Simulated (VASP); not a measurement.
# Ca3As (P6_3/mmc) in VASP: single point with PBE

Aim: the single point of Ca3As with PBE.

Everything below comes from runs of VASP 6.6.1. Logs are shortened: lines on timing, memory, paths and dates and some standing lists are left out, and cuts for length are marked.

## 1. The cell of the first run

Symmetry: P6_3/mmc, No. 194, hexagonal system. Conventional cell: a = 6.900 Å, b = 6.900 Å, c = 5.590 Å, α = 90.00°, β = 90.00°, γ = 120.00°. Ca (site symmetry mm2) has 8 Ca at 3.35 to 3.55 Å and 4 As at 3.40 to 3.45 Å within 4.4 Å. As (site symmetry -6m2) has 12 Ca at 3.40 to 3.45 Å within 4.5 Å.

The cell was generated, and may not be a known phase.

## 2. Single point, PBE

INCAR reads:

```
PREC = Accurate
ENCUT = 500
EDIFF = 1E-6
ISMEAR = 0
SIGMA = 0.2
LREAL = False
LASPH = True
NELM = 120
ALGO = Normal
ISIF = 2
LWAVE = False
LCHARG = False
GGA = PE
NBANDS = 45
GGA_COMPAT = False
```

KPOINTS reads:

```
regular mesh
0
Gamma
  3 3 3
```

POSCAR reads:

```
Ca3As
1.0
    6.8995064134      0.0000000030      0.0000000000
   -3.4497532093      5.9751478260      0.0000000000
    0.0000000000      0.0000000000      5.5903901679
Ca As
6 2
Direct
    0.3425579204      0.1712789602      0.7500000000
    0.8287210398      0.1712789602      0.7500000000
    0.8287210398      0.6574420796      0.7500000000
    0.6574420796      0.8287210398      0.2500000000
    0.1712789602      0.8287210398      0.2500000000
    0.1712789602      0.3425579204      0.2500000000
    0.6666666667      0.3333333333      0.2500000000
    0.3333333333      0.6666666667      0.7500000000
```

Potentials or basis: VASP PAW PBE potentials, release 64 (Ca_sv, As).

Started as:

```sh
$ cat potpaw_PBE.64/Ca_sv/POTCAR potpaw_PBE.64/As/POTCAR > POTCAR
$ mpirun -np 1 vasp_std > vasp.out
```

OUTCAR:

```text
PREC = Accurate
   ENCUT = 500
   EDIFF = 1E-6
   ISMEAR = 0
   LREAL = False
   LASPH = True
   NELM = 120
   ISIF = 2
   GGA = PE

 ion  position               nearest neighbor table
   1  0.343  0.171  0.750-
   2  0.829  0.171  0.750-
   3  0.829  0.657  0.750-
   4  0.657  0.829  0.250-
   5  0.171  0.829  0.250-
   6  0.171  0.343  0.250-
   7  0.667  0.333  0.250-
   8  0.333  0.667  0.750-

  LATTYP: Found a hexagonal cell.
 ALAT       =     6.8995064134
 C/A-ratio  =     0.8102594349

  Lattice vectors:

 A1 = (   6.8995064134,   0.0000000030,   0.0000000000)
 A2 = (  -3.4497532093,   5.9751478260,   0.0000000000)
 A3 = (   0.0000000000,   0.0000000000,   5.5903901679)

Analysis of symmetry for initial positions (statically):
=====================================================================
 Subroutine PRICEL returns:
 Original cell was already a primitive cell.

 Routine SETGRP: Setting up the symmetry group for a
 hexagonal supercell.

 Subroutine GETGRP returns: Found 24 space group operations
 (whereof 12 operations were pure point group operations)
 out of a pool of 24 trial point group operations.

The static configuration has the point symmetry D_3d.
 The point group associated with its full space group is D_6h.

Analysis of symmetry for dynamics (positions and initial velocities):
=====================================================================
 Subroutine PRICEL returns:
 Original cell was already a primitive cell.

 Routine SETGRP: Setting up the symmetry group for a
 hexagonal supercell.

 Subroutine GETGRP returns: Found 24 space group operations
 (whereof 12 operations were pure point group operations)
 out of a pool of 24 trial point group operations.

The dynamic configuration has the point symmetry D_3d.
 The point group associated with its full space group is D_6h.

 Subroutine INISYM returns: Found 24 space group operations
 (whereof 12 operations are pure point group operations),
 and found     1 'primitive' translations

[... 82 lines left out ...]
   LNONCOLLINEAR =      F non collinear calculations
   LSORBIT =      F    spin-orbit coupling
   LASPH  =      T    aspherical Exc in radial PAW
   ENCUT  =  500.0 eV  36.75 Ry    6.06 a.u.  12.58 12.58 10.19*2*pi/ulx,y,z
   NELM   =    120;   NELMIN=  2; NELMDL= -5     # of ELM steps
   EDIFF  = 0.1E-05   stopping-criterion for ELM
   LREAL  =      F    real-space projection
   EDIFFG = 0.1E-04   stopping-criterion for IOM
   NSW    =      0    number of steps for IOM
   IBRION =     -1    ionic relax: 0-MD 1-quasi-New 2-CG
   NFREE  =      0    steps in history (QN), initial steepest desc. (CG)
   ISIF   =      2    stress and relaxation
   ISYM   =      2    0-nonsym 1-usesym 2-fastsym
   POTIM  = 0.5000    time-step for ionic-motion
   TEBEG  =    0.0;   TEEND  =   0.0 temperature during run
   PSTRESS=    0.0 pullay stress
   NELECT =      70.0000    total number of electrons
   NUPDOWN=      -1.0000    fix difference up-down
   EMIN   =  10.00;   EMAX   =-10.00  energy-range for DOS
   EFERMI =   0.00;   METHOD = LEGACY
   ISMEAR =     0;   SIGMA  =   0.20  broadening in eV -4-tet -1-fermi 0-gaus
   EFERMI_NEDOS =   21; number of points for ismear=-14 and -15
   IALGO  =     38    algorithm
   IMIX   =      4    mixing-type and parameters
     AMIX     =   0.40;   BMIX     =  1.00
     AMIX_MAG =   1.60;   BMIX_MAG =  1.00
  volume/ion in A,a.u.               =      28.81       194.41
  Fermi-wavevector in a.u.,A,eV,Ry     =   1.100452  2.079553 16.476593  1.210995
  Thomas-Fermi vector in A             =   2.236864
   LORBIT       =      0    0 simple, 1 ext, 2 COOP (PROOUT), +10 PAW based schemes
   GGA     = PE    functional components
   LHFCALC =     F    Hartree Fock is set to
   AEXX    =    0.0000 exact exchange contribution
   IVDW    =     0    specifies the selected vdW correction
   LEPSILON=     F    determine dielectric tensor
   LRPA    =     F    only Hartree local field effects (RPA)
 non-spin polarized calculation
 Gauss-broadening in eV      SIGMA  =   0.20
  energy-cutoff  :      500.00
  volume of cell :      230.47
 maximum number of plane-waves:      5894
 NGX is ok and might be reduce to    50
   NGX = 25   NGY = 25   NGZ = 21

 number of electron      69.9999986 magnetization

 Free energy of the ion-electron system (eV)
  ---------------------------------------------------
  ext. energy  EPLUGINS =         0.00000000
  ---------------------------------------------------
  free energy    TOTEN  =       -24.38383480 eV

  energy without entropy =      -24.25750771  energy(sigma->0) =      -24.32067126

 E-fermi :   4.0320     XC(G=0):  -8.9472

 val. band max:        3.9981865305   @ k =   0.0000   0.0000   0.3333
 cond. band min:       4.0551989336   @ k =   0.3333   0.3333   0.0000
 fundamental gap:      0.0570124031
 Fermi energy:         4.0319760436

 k-point     1 :       0.0000    0.0000    0.0000
  band No.  band energies     occupation
      1     -37.9077      2.00000
      2     -37.8635      2.00000
      3     -37.8594      2.00000
      4     -37.8594      2.00000
      5     -37.8382      2.00000
      6     -37.8382      2.00000
[... 277 lines left out ...]
     44       5.6613      0.00000
     45       5.7963      0.00000

------------------------ aborting loop because EDIFF is reached ----------------------------------------

  FORCE on cell =-STRESS in cart. coord.  units (eV):
  Direction    XX          YY          ZZ          XY          YZ          ZX
  --------------------------------------------------------------------------------------
  -------------------------------------------------------------------------------------
  Total        0.1168023      0.1168023      0.5100798     -0.0000000      0.0000000      0.0000000
  in kB        0.8119947      0.8119947      3.5460096     -0.0000000      0.0000000      0.0000000
  external PRESSURE =       1.7233330 kB  Pullay stress =       0.0000000 kB

 VOLUME and BASIS-vectors are now :
 -----------------------------------------------------------------------------
  energy-cutoff  :      500.00
  volume of cell :      230.47
      direct lattice vectors                 reciprocal lattice vectors
     6.899506413  0.000000003  0.000000000     0.144937904  0.083679938  0.000000000
    -3.449753209  5.975147826  0.000000000    -0.000000000  0.167359876  0.000000000
     0.000000000  0.000000000  5.590390168     0.000000000  0.000000000  0.178878391

 POSITION                                       TOTAL-FORCE (eV/Angst)
 -----------------------------------------------------------------------------------
      1.77261      1.02342      4.19279         0.005628      0.003249     -0.000000
      5.12690      1.02342      4.19279        -0.005628      0.003249      0.000000
      3.44975      3.92831      4.19279         0.000000     -0.006498     -0.000000
      1.67714      4.95173      1.39760        -0.005628     -0.003249      0.000000
     -1.67714      4.95173      1.39760         0.005628     -0.003249      0.000000
     -0.00000      2.04683      1.39760        -0.000000      0.006498     -0.000000
      3.44975      1.99172      1.39760        -0.000000     -0.000000     -0.000000
     -0.00000      3.98343      4.19279        -0.000000     -0.000000     -0.000000
 -----------------------------------------------------------------------------------
    total drift:                                0.000000     -0.000000      0.000000

  FREE ENERGIE OF THE ION-ELECTRON SYSTEM (eV)
  ---------------------------------------------------
  free  energy   TOTEN  =       -24.3838347988 eV

  energy  without entropy=      -24.2575077125  energy(sigma->0) =      -24.32067126
```

OSZICAR:

```text
N       E                     dE             d eps       ncg     rms          rms(c)
DAV:   1     0.681984035530E+03    0.68198E+03   -0.33338E+04   548   0.142E+03
DAV:   2     0.248665899562E+02   -0.65712E+03   -0.64732E+03   553   0.430E+02
DAV:   3    -0.199527383009E+02   -0.44819E+02   -0.43868E+02   840   0.855E+01
DAV:   4    -0.245240080423E+02   -0.45713E+01   -0.44597E+01   872   0.225E+01
DAV:   5    -0.247947341877E+02   -0.27073E+00   -0.27012E+00   792   0.468E+00    0.701E+00
DAV:   6    -0.244698340124E+02    0.32490E+00   -0.56020E-01   712   0.320E+00    0.394E+00
DAV:   7    -0.243845378611E+02    0.85296E-01   -0.30873E-01   736   0.263E+00    0.585E-01
DAV:   8    -0.243835432950E+02    0.99457E-03   -0.37335E-02   728   0.923E-01    0.151E-01
DAV:   9    -0.243835468444E+02   -0.35494E-05   -0.46600E-03   792   0.330E-01    0.116E-01
DAV:  10    -0.243838041354E+02   -0.25729E-03   -0.58248E-04   680   0.133E-01    0.363E-02
DAV:  11    -0.243838326318E+02   -0.28496E-04   -0.13153E-04   720   0.703E-02    0.203E-02
DAV:  12    -0.243838350859E+02   -0.24540E-05   -0.12915E-05   664   0.178E-02    0.316E-03
DAV:  13    -0.243838347988E+02    0.28712E-06   -0.20614E-06   496   0.619E-03
   1 F= -.24383835E+02 E0= -.24320671E+02  d E =-.126327E+00
```

stdout:

```text
POSCAR found type information on POSCAR CaAs
 POSCAR found :  2 types and       8 ions
 scaLAPACK will be used
 LDA part: xc-table for (Slater+PW92), standard interpolation
 POSCAR, INCAR and KPOINTS ok, starting setup
 FFT: planning ... GRIDC
 FFT: planning ... GRID_SOFT
 FFT: planning ... GRID
 WAVECAR not read
 entering main loop
```

Wall time 70 s (1 thread of Intel Xeon (Emerald Rapids), shared host); peak memory 0.32 GiB.

What came out:

```yaml
Free_energy: -24.3838 eV
Pressure: 0.2 GPa
Largest_force: 0.006 eV/Å
Band_gap_on_the_k_mesh: zero (bands 35 and 36 overlap by 1.22 eV)
```

Forces on the atoms (eV/Å):
```
Ca   0.006  0.003  0.000
Ca  -0.006  0.003  0.000
Ca   0.000 -0.006  0.000
Ca  -0.006 -0.003  0.000
Ca   0.006 -0.003  0.000
Ca   0.000  0.006  0.000
As   0.000  0.000  0.000
As   0.000  0.000  0.000
```

Levels at points of the mesh, in eV from the Fermi level:
```tsv
k point	band 31	band 32	band 33	band 34	band 35	band 36	band 37	band 38	band 39	band 40
(0.00, 0.00, 0.00)	-2.63	-2.63	-2.24	-1.03	-0.13	0.14	0.14	0.28	0.28	0.36
```

Caveat: the k points lie up to 0.37 Å⁻¹ apart, too coarse for converged energies and pressures of a metal.

The gap in the log of VASP goes by the Fermi energy; the results here count the filled bands.